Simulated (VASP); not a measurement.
# C (Fd-3m) in VASP: notebook

C is run at these levels: PBE; tasks: single point.

All numbers are computed with VASP 6.6.1; they aren't measurements. Logs are shortened: lines on timing, memory, paths and dates and some standing lists are left out, and cuts for length are marked.

**1. The cell of the first run**

Symmetry: Fd-3m, No. 227, cubic system. The conventional cell has a = 3.535 Å, b = 3.535 Å, c = 3.535 Å, α = 90.00°, β = 90.00°, γ = 90.00°. Within 2.0 Å of C (site symmetry -43m) lie 4 C at 1.53 Å.

**2. Single point, PBE (5.52 Å³/atom)**

INCAR reads:

```
PREC = Accurate
ENCUT = 600
EDIFF = 1E-6
ISMEAR = 0
SIGMA = 0.02
LREAL = False
LASPH = True
NELM = 120
ALGO = Normal
ISIF = 2
LWAVE = False
LCHARG = True
GGA = PE
LELF = True
LVHAR = True
NBANDS = 11
GGA_COMPAT = False
```

KPOINTS reads:

```
Automatic mesh
0
Gamma
  12 12 12
```

POSCAR reads:

```
C
1.0
    0.0000000000      1.7677479846      1.7677479846
    1.7677479846      0.0000000000      1.7677479846
    1.7677479846      1.7677479846      0.0000000000
C
2
Direct
    0.0000000000      0.0000000000      0.0000000000
    0.2500000000      0.2500000000      0.2500000000
```

Potentials or basis: VASP PAW PBE potentials, release 64 (C).

On the command line:

```sh
$ cat potpaw_PBE.64/C/POTCAR > POTCAR
$ mpirun -np 1 vasp_std > vasp.out
```

OUTCAR:

```text
PREC = Accurate
   ENCUT = 600
   EDIFF = 1E-6
   ISMEAR = 0
   LREAL = False
   LASPH = True
   NELM = 120
   ISIF = 2
   GGA = PE

 ion  position               nearest neighbor table
   1  0.000  0.000  0.000-   2 1.53   2 1.53   2 1.53   2 1.53
   2  0.250  0.250  0.250-   1 1.53   1 1.53   1 1.53   1 1.53

  LATTYP: Found a face centered cubic cell.
 ALAT       =     3.5354959692

  Lattice vectors:

 A1 = (   0.0000000000,   1.7677479846,   1.7677479846)
 A2 = (   1.7677479846,   0.0000000000,   1.7677479846)
 A3 = (   1.7677479846,   1.7677479846,   0.0000000000)

Analysis of symmetry for initial positions (statically):
=====================================================================
 Subroutine PRICEL returns:
 Original cell was already a primitive cell.

 Routine SETGRP: Setting up the symmetry group for a
 face centered cubic supercell.

 Subroutine GETGRP returns: Found 48 space group operations
 (whereof 24 operations were pure point group operations)
 out of a pool of 48 trial point group operations.

The static configuration has the point symmetry T_d .
 The point group associated with its full space group is O_h .

Analysis of symmetry for dynamics (positions and initial velocities):
=====================================================================
 Subroutine PRICEL returns:
 Original cell was already a primitive cell.

 Routine SETGRP: Setting up the symmetry group for a
 face centered cubic supercell.

 Subroutine GETGRP returns: Found 48 space group operations
 (whereof 24 operations were pure point group operations)
 out of a pool of 48 trial point group operations.

The dynamic configuration has the point symmetry T_d .
 The point group associated with its full space group is O_h .

 Subroutine INISYM returns: Found 48 space group operations
 (whereof 24 operations are pure point group operations),
 and found     1 'primitive' translations

----------------------------------------------------------------------------------------

                                     Primitive cell

  volume of cell :      11.0482

  direct lattice vectors                    reciprocal lattice vectors
     0.000000000  1.767747985  1.767747985    -0.282845747  0.282845747  0.282845747
     1.767747985  0.000000000  1.767747985     0.282845747 -0.282845747  0.282845747
     1.767747985  1.767747985  0.000000000     0.282845747  0.282845747 -0.282845747

  length of vectors
     2.499973175  2.499973175  2.499973175     0.489903205  0.489903205  0.489903205

  position of ions in fractional coordinates (direct lattice)
     0.000000000  0.000000000  0.000000000
     0.250000000  0.250000000  0.250000000

  ion indices of the primitive-cell ions
   primitive index   ion index
                 1           1
                 2           2

----------------------------------------------------------------------------------------

 KPOINTS: Automatic mesh

Automatic generation of k-mesh.
 Grid dimensions read from file:
 generate k-points for:   12   12   12

 Generating k-lattice:

  Cartesian coordinates                     Fractional coordinates (reciprocal lattice)
    -0.023570479  0.023570479  0.023570479     0.083333333  0.000000000  0.000000000
     0.023570479 -0.023570479  0.023570479     0.000000000  0.083333333  0.000000000
     0.023570479  0.023570479 -0.023570479     0.000000000  0.000000000  0.083333333

  Length of vectors
     0.040825267  0.040825267  0.040825267

  Shift w.r.t. Gamma in fractional coordinates (k-lattice)
     0.000000000  0.000000000  0.000000000

 Subroutine IBZKPT returns following result:
 ===========================================

 Found     72 irreducible k-points:

 Following reciprocal coordinates:
            Coordinates               Weight
  0.000000  0.000000  0.000000      1.000000
  0.083333  0.000000  0.000000      8.000000
  0.166667  0.000000  0.000000      8.000000
  0.250000  0.000000  0.000000      8.000000
  0.333333  0.000000  0.000000      8.000000
  0.416667  0.000000  0.000000      8.000000
[... 16 lines left out ...]
  0.500000  0.166667  0.000000     24.000000
 -0.416667  0.166667  0.000000     24.000000
 [... further k-points ...]
   k-points           NKPTS =     72   k-points in BZ     NKDIM =     72   number of bands    NBANDS=     11
   number of dos      NEDOS =    301   number of ions     NIONS =      2
   total plane-waves  NPLWV =   8000
   dimension x,y,z NGX =    20 NGY =   20 NGZ =   20
   dimension x,y,z NGXF=    40 NGYF=   40 NGZF=   40
   ions per type =               2
   NGX,Y,Z   is equivalent  to a cutoff of  13.30, 13.30, 13.30 a.u.
   NGXF,Y,Z  is equivalent  to a cutoff of  26.60, 26.60, 26.60 a.u.
 SYSTEM =  unknown system
   PREC   = accura    normal or accurate (medium, high low for compatibility)
   ISTART =      0    job   : 0-new  1-cont  2-samecut
   ICHARG =      2    charge: 1-file 2-atom 10-const
   ISPIN  =      1    spin polarized calculation?
   LNONCOLLINEAR =      F non collinear calculations
   LSORBIT =      F    spin-orbit coupling
   LASPH  =      T    aspherical Exc in radial PAW
   ENCUT  =  600.0 eV  44.10 Ry    6.64 a.u.   4.99  4.99  4.99*2*pi/ulx,y,z
   NELM   =    120;   NELMIN=  2; NELMDL= -5     # of ELM steps
   EDIFF  = 0.1E-05   stopping-criterion for ELM
   LREAL  =      F    real-space projection
   EDIFFG = 0.1E-04   stopping-criterion for IOM
   NSW    =      0    number of steps for IOM
   IBRION =     -1    ionic relax: 0-MD 1-quasi-New 2-CG
   NFREE  =      0    steps in history (QN), initial steepest desc. (CG)
   ISIF   =      2    stress and relaxation
   ISYM   =      2    0-nonsym 1-usesym 2-fastsym
   POTIM  = 0.5000    time-step for ionic-motion
   TEBEG  =    0.0;   TEEND  =   0.0 temperature during run
   PSTRESS=    0.0 pullay stress
   NELECT =       8.0000    total number of electrons
   NUPDOWN=      -1.0000    fix difference up-down
   EMIN   =  10.00;   EMAX   =-10.00  energy-range for DOS
   EFERMI =   0.00;   METHOD = LEGACY
   ISMEAR =     0;   SIGMA  =   0.02  broadening in eV -4-tet -1-fermi 0-gaus
   EFERMI_NEDOS =   21; number of points for ismear=-14 and -15
   IALGO  =     38    algorithm
   IMIX   =      4    mixing-type and parameters
     AMIX     =   0.40;   BMIX     =  1.00
     AMIX_MAG =   1.60;   BMIX_MAG =  1.00
  volume/ion in A,a.u.               =       5.52        37.28
  Fermi-wavevector in a.u.,A,eV,Ry     =   1.470081  2.778049 29.404053  2.161137
  Thomas-Fermi vector in A             =   2.585380
   LORBIT       =      0    0 simple, 1 ext, 2 COOP (PROOUT), +10 PAW based schemes
   GGA     = PE    functional components
   LHFCALC =     F    Hartree Fock is set to
   AEXX    =    0.0000 exact exchange contribution
   IVDW    =     0    specifies the selected vdW correction
   LEPSILON=     F    determine dielectric tensor
   LRPA    =     F    only Hartree local field effects (RPA)
 non-spin polarized calculation
 Gauss-broadening in eV      SIGMA  =   0.02
  energy-cutoff  :      600.00
  volume of cell :       11.05
 maximum number of plane-waves:       380
   NGX =  9   NGY =  9   NGZ =  9

 number of electron       7.9999999 magnetization

 Free energy of the ion-electron system (eV)
  ---------------------------------------------------
  ext. energy  EPLUGINS =         0.00000000
  ---------------------------------------------------
  free energy    TOTEN  =       -18.17438597 eV

  energy without entropy =      -18.17438597  energy(sigma->0) =      -18.17438597

 E-fermi :  10.3761     XC(G=0): -13.3837

 val. band max:       10.1141238372   @ k =   0.0000   0.0000   0.0000
 cond. band min:      14.3281285650   @ k =   0.3333   0.3333   0.0000
 fundamental gap:      4.2140047278
 Fermi energy:        10.3761249309

 k-point     1 :       0.0000    0.0000    0.0000
  band No.  band energies     occupation
      1     -11.7205      2.00000
      2      10.1141      2.00000
      3      10.1141      2.00000
      4      10.1141      2.00000
      5      15.7771      0.00000
      6      15.7771      0.00000
      7      15.7771      0.00000
      8      24.0557      0.00000
      9      29.7505      0.00000
     10      36.9422      0.00000
     11      36.9422      0.00000

 k-point     2 :       0.0833    0.0000    0.0000
  band No.  band energies     occupation
      1     -11.5248      2.00000
      2       8.8616      2.00000
      3       9.7819      2.00000
      4       9.7819      2.00000
      5      16.2125      0.00000
      6      16.2125      0.00000
      7      16.5236      0.00000
      8      24.2002      0.00000
      9      30.0732      0.00000
     10      34.7678      0.00000
     11      34.7678      0.00000

 k-point     3 :       0.1667    0.0000    0.0000
  band No.  band energies     occupation
      1     -10.9397      2.00000
      2       6.2831      2.00000
      3       9.0625      2.00000
      4       9.0625      2.00000
      5      17.1552      0.00000
      6      17.1552      0.00000
      7      17.6795      0.00000
      8      24.6124      0.00000
      9      30.7460      0.00000
     10      33.1414      0.00000
     11      33.1414      0.00000
[... 267 lines left out ...]
 k-point    23 :       0.5000    0.1667    0.0000
  band No.  band energies     occupation
      1      -5.8398      2.00000
      2      -2.1391      2.00000
      3       5.0287      2.00000
      4       6.0457      2.00000
      5      17.3132      0.00000
      6      21.0184      0.00000
      7      21.6863      0.00000
      8      24.6653      0.00000
      9      30.5744      0.00000
     10      34.4292      0.00000
     11      37.0760      0.00000

 k-point    24 :      -0.4167    0.1667    0.0000
  band No.  band energies     occupation
      1      -5.3889      2.00000
      2      -2.6780      2.00000
      3       4.5285      2.00000
      4       6.4346      2.00000
      5      17.7614      0.00000
      6      20.5150      0.00000
      7      21.6641      0.00000
      8      25.8712      0.00000
      9      29.8647      0.00000
     10      34.5967      0.00000
     11      35.1854      0.00000

 [... further k-points ...]

------------------------ aborting loop because EDIFF is reached ----------------------------------------

  FORCE on cell =-STRESS in cart. coord.  units (eV):
  Direction    XX          YY          ZZ          XY          YZ          ZX
  --------------------------------------------------------------------------------------
  -------------------------------------------------------------------------------------
  Total        0.9669574      0.9669574      0.9669574     -0.0000000      0.0000000     -0.0000000
  in kB      140.2254588    140.2254588    140.2254588     -0.0000000      0.0000000     -0.0000000
  external PRESSURE =     140.2254588 kB  Pullay stress =       0.0000000 kB

 VOLUME and BASIS-vectors are now :
 -----------------------------------------------------------------------------
  energy-cutoff  :      600.00
  volume of cell :       11.05
      direct lattice vectors                 reciprocal lattice vectors
     0.000000000  1.767747985  1.767747985    -0.282845747  0.282845747  0.282845747
     1.767747985  0.000000000  1.767747985     0.282845747 -0.282845747  0.282845747
     1.767747985  1.767747985  0.000000000     0.282845747  0.282845747 -0.282845747

 POSITION                                       TOTAL-FORCE (eV/Angst)
 -----------------------------------------------------------------------------------
      0.00000      0.00000      0.00000         0.000000     -0.000000     -0.000000
      0.88387      0.88387      0.88387        -0.000000      0.000000      0.000000
 -----------------------------------------------------------------------------------
    total drift:                                0.000000      0.000000      0.000000

  FREE ENERGIE OF THE ION-ELECTRON SYSTEM (eV)
  ---------------------------------------------------
  free  energy   TOTEN  =       -18.1743859661 eV

  energy  without entropy=      -18.1743859661  energy(sigma->0) =      -18.17438597
```

Wall time 5.7 s (1 thread of Intel Xeon 8481C, shared host); peak memory 0.12 GiB.

What came out:

```yaml
Free_energy: -18.1744 eV
Pressure: 14.0 GPa
Band_gap_on_the_k_mesh: 4.21 eV (least direct gap 5.66 eV)
```

Levels at points of the mesh, in eV from the valence-band top:
```csv
k point,band 1,band 2,band 3,band 4,band 5,band 6,band 7,band 8
"(0.00, 0.00, 0.00)",-21.83,0.00,0.00,0.00,5.66,5.66,5.66,13.94
"(0.50, 0.00, 0.00)",-15.91,-13.67,-2.87,-2.87,8.57,8.57,9.21,15.94
"(0.50, 0.50, 0.00)",-12.95,-12.95,-6.46,-6.46,4.81,4.81,17.21,17.21
```

Caveat: the cell stands under pressure.

**3. Single point, PBE**

This run uses another cell than the first one, of 5.69 Å³/atom.

INCAR reads:

```
SYSTEM = C
PREC = Accurate ; ENCUT = 600
EDIFF = 1E-6 ; ISMEAR = 0
SIGMA = 0.02 ; LREAL = .False.
LASPH = .True. ; NELM = 120
ALGO = Normal ; ISIF = 2
LWAVE = .False. ; LCHARG = .True.
GGA = PE ; LELF = .True.
LVHAR = .True. ; NBANDS = 11
GGA_COMPAT = .False.
```

KPOINTS reads:

```
regular mesh
0
Gamma
  12 12 12
  0 0 0
```

POSCAR reads:

```
C
1.0
    0.0000000000      1.7857874753      1.7857874753
    1.7857874753      0.0000000000      1.7857874753
    1.7857874753      1.7857874753      0.0000000000
C
2
Direct
    0.0000000000      0.0000000000      0.0000000000
    0.2500000000      0.2500000000      0.2500000000
```

Potentials or basis: VASP PAW PBE potentials, release 64 (C).

On the command line:

```sh
$ cat potpaw_PBE.64/C/POTCAR > POTCAR
$ mpirun -np 1 vasp_std > vasp.out
```

Run time: 8.5 s. Hardware: 1 thread of Intel Xeon 8481C, shared host; peak memory 0.12 GiB.

It converged, with:

```
Free energy            : -18.1905 eV
Pressure               : 0.0 GPa
Band gap on the k mesh : 4.14 eV (least direct gap 5.58 eV)
```

Levels at points of the mesh, in eV from the valence-band top:
| k point | band 1 | band 2 | band 3 | band 4 | band 5 | band 6 | band 7 | band 8 | band 9 |
| --- | --- | --- | --- | --- | --- | --- | --- | --- | --- |
| (0.00, 0.00, 0.00) | -21.42 | 0.00 | 0.00 | 0.00 | 5.58 | 5.58 | 5.58 | 13.24 | 19.24 |
| (0.50, 0.00, 0.00) | -15.67 | -13.33 | -2.79 | -2.79 | 8.44 | 8.44 | 8.79 | 15.66 | 21.83 |
| (0.50, 0.50, 0.00) | -12.74 | -12.74 | -6.27 | -6.27 | 4.75 | 4.75 | 16.74 | 16.74 | 23.15 |
